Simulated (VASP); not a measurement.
Crystal: Cr.

```
Cr
1.0
     2.34843    0.00000    0.00000
     0.00000    2.34843    0.00000
     0.00000    0.00000    2.34843
Cr
1
Cartesian
  0.0000 0.0000 0.0000
```

| Item | Value |
| --- | --- |
| Program | VASP 6.6.1 |
| Task | relaxation of cell and atoms |
| Functional | PBEsol |
| Potentials or basis | VASP PAW PBE potentials, release 64 (Cr_pv) |
| Cutoff | 600 eV |
| k mesh | 13 × 13 × 13 |
| Occupations | fermi-dirac, width 0.1 eV |
| Spin | no spin polarisation |

At the start: pressure -10.3 GPa; volume 12.95 Å³/atom.

Task: Where does the relaxation end?

Result: Over 4 steps the energy falls by 23.2 meV/atom and the volume is 12.26 Å³/atom (-5.3 %); space group Pm-3m (No. 221, to 0.05 Å).

The path:
```csv
step,energy change (eV),largest force (eV/Å),pressure (GPa),volume (Å³)
1,0.0000,0.0000,-10.29,12.95
2,0.0165,0.0000,16.70,11.45
3,-0.0232,0.0000,-0.18,12.27
4,-0.0232,0.0000,0.05,12.26
```

Final structure:
```xyz
1
Lattice="2.3059 0.0000 0.0000 0.0000 2.3059 0.0000 0.0000 0.0000 2.3059" Properties=species:S:1:pos:R:3 pbc="T T T"
Cr    0.0000    0.0000    0.0000
```

Caveat: the PAW data sets were made with another functional, which shifts forces and pressure a little; the run has no spin polarisation.

Time and hardware: the PBEsol cell relaxation behind this took 20 s of wall time on one MPI rank of Intel Xeon 6975P-C. Command: `mpirun -np 1 vasp_std > vasp.out`. The host was shared with other jobs, which can slow a run.
